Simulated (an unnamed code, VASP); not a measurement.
# ZrO2 in VASP and in the unnamed code

Contents of INCAR:

```
PREC = Accurate
ENCUT = 520
EDIFF = 1E-6
ISMEAR = 0
SIGMA = 0.05
LREAL = F
LASPH = T
NELM = 120
ALGO = Normal
ISIF = 2
LWAVE = F
LCHARG = T
LDIPOL = T
IDIPOL = 3
DIPOL = 0.5 0.5 0.500
GGA = PE
LELF = T
LVHAR = T
LVACPOTAV = T
NBANDS = 60
GGA_COMPAT = F
NELMDL = -8
```

Contents of KPOINTS:

```
regular mesh
0
Gamma
  9 9 1
```

POSCAR

```
ZrO2
1.0
    3.6174143208      0.0000000000      0.0000000000
   -1.8087071604      3.1327726978      0.0000000000
    0.0000000000      0.0000000000     25.3376224866
O Zr
8 4
Direct
    0.0000000000      0.0000000000      0.2960025158
    0.3333333333      0.6666666667      0.3542875113
    0.6666666667      0.3333333333      0.4125725068
    0.0000000000      0.0000000000      0.4708575023
    0.3333333333      0.6666666667      0.5291424977
    0.6666666667      0.3333333333      0.5874274932
    0.0000000000      0.0000000000      0.6457124887
    0.3333333333      0.6666666667      0.7039974842
    0.6666666667      0.3333333333      0.3251450135
    0.3333333333      0.6666666667      0.4417150045
    0.0000000000      0.0000000000      0.5582849955
    0.6666666667      0.3333333333      0.6748549865
```

Input for the unnamed code:

```yaml
crystal:
  lattice:
    - [3.6174143208, 0.0, 0.0]
    - [-1.8087071604, 3.1327726978, 0.0]
    - [0.0, 0.0, 25.3376224866]
  atoms:
    - { symbol: O, position: [0.0, 0.0, 0.2960025158] }
    - { symbol: Zr, position: [0.6666666667, 0.3333333333, 0.3251450135] }
    - { symbol: O, position: [0.3333333333, 0.6666666667, 0.3542875113] }
    - { symbol: O, position: [0.6666666667, 0.3333333333, 0.4125725068] }
    - { symbol: Zr, position: [0.3333333333, 0.6666666667, 0.4417150045] }
    - { symbol: O, position: [0.0, 0.0, 0.4708575023] }
    - { symbol: O, position: [0.3333333333, 0.6666666667, 0.5291424977] }
    - { symbol: Zr, position: [0.0, 0.0, 0.5582849955] }
    - { symbol: O, position: [0.6666666667, 0.3333333333, 0.5874274932] }
    - { symbol: O, position: [0.0, 0.0, 0.6457124887] }
    - { symbol: Zr, position: [0.6666666667, 0.3333333333, 0.6748549865] }
    - { symbol: O, position: [0.3333333333, 0.6666666667, 0.7039974842] }
basis:
  ecutwfc: 420
kpoints:
  mp_grid: { grid: [9, 9, 1] }
hamiltonian:
  xc: pbe
scf:
  occupations: { method: gaussian, width: 0.05 }
output:
  forces: true
  stress: true
  eigenvalues: true
  write_density: true
  write_potential: true
  elf: true
  volumetric_format: npy
efield:
  axis: 3
  dipole_correction: true
  ramp_width: 0.04
```

Alike in both runs: task single point; functional PBE; k mesh 9 × 9 × 1; occupations gaussian, width 0.05 eV; no spin polarisation.

|  | VASP | unnamed code |
| --- | --- | --- |
| version | VASP 6.6.1 | unnamed code |
| potentials or method | VASP PAW PBE potentials, release 64 (O, Zr_sv), cutoff 520 eV | scalar-relativistic, plane waves, PAW |
| valence electrons in the cell | 96 | 96 |

The unnamed code gave:

| Property | Result |
| --- | --- |
| gap on the k mesh at the Fermi level (eV) | 3.54 |
| least direct gap on the mesh (eV) | 3.85 |
| rms of the force components (eV/Å) | 0.280 |

Which values does VASP return?

gap on the k mesh at the Fermi level (eV): 3.53; least direct gap on the mesh (eV): 3.84; rms of the force components (eV/Å): 0.277.

The unnamed code's warnings: xc potential rough in thin density.

Time and hardware:

|  | VASP | unnamed code |
| --- | --- | --- |
| wall time | not given | 25 s |
| run on | 1 core | 1 thread |
| processor | Intel Xeon 8259CL | Intel Xeon Platinum 8488C (Sapphire Rapids) |
| launch command | `mpirun -np 1 vasp_std > vasp.out` | `dft run input.yaml --threads 1 --pin off --max-ram 2560MiB --backend cpu --events-out ev --progress --plain --runs-dir out` |

Each run was timed once on a shared host, so it is rough. A time includes anything else that the run computed. The unnamed code was a development build.
